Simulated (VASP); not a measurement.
Input of a VASP 6.6.1 run:

File INCAR:

```
PREC = Accurate
ENCUT = 520
EDIFF = 1E-6
ISMEAR = 0
SIGMA = 0.05
LREAL = False
LASPH = True
NELM = 100
ALGO = Normal
ISIF = 2
LWAVE = False
LCHARG = True
GGA = PS
LELF = True
LVHAR = True
NBANDS = 15
```

File KPOINTS:

```
regular mesh
0
Gamma
  8 8 8
```

POSCAR

```
AcSb
1.0
    0.0000000000      3.3489371648      3.3489371648
    3.3489371648      0.0000000000      3.3489371648
    3.3489371648      3.3489371648      0.0000000000
Ac Sb
1 1
Direct
    0.5000000000      0.5000000000      0.5000000000
    0.0000000000      0.0000000000      0.0000000000
```

Potentials or basis: VASP PAW PBE potentials, release 64 (Ac, Sb).

Run with:

```bash
$ cat potpaw_PBE.64/Ac/POTCAR potpaw_PBE.64/Sb/POTCAR > POTCAR
$ mpirun -np 1 vasp_std > vasp.out
```

Problem. Predict the pressure.

Solution. 0.0 GPa.

Problem. Predict the band gap on the k mesh.

Solution. Zero (bands 8 and 9 overlap by 0.37 eV).

Caveat: the PAW data sets were made with another functional, which shifts forces and pressure a little; spin-orbit coupling is left out, which moves the levels of the heavy elements.

Run time: the PBEsol single point behind this (2 atoms in its input) took 27 s of wall time on one MPI rank of Intel Xeon Platinum 8375C (Ice Lake). The host was shared with other jobs.
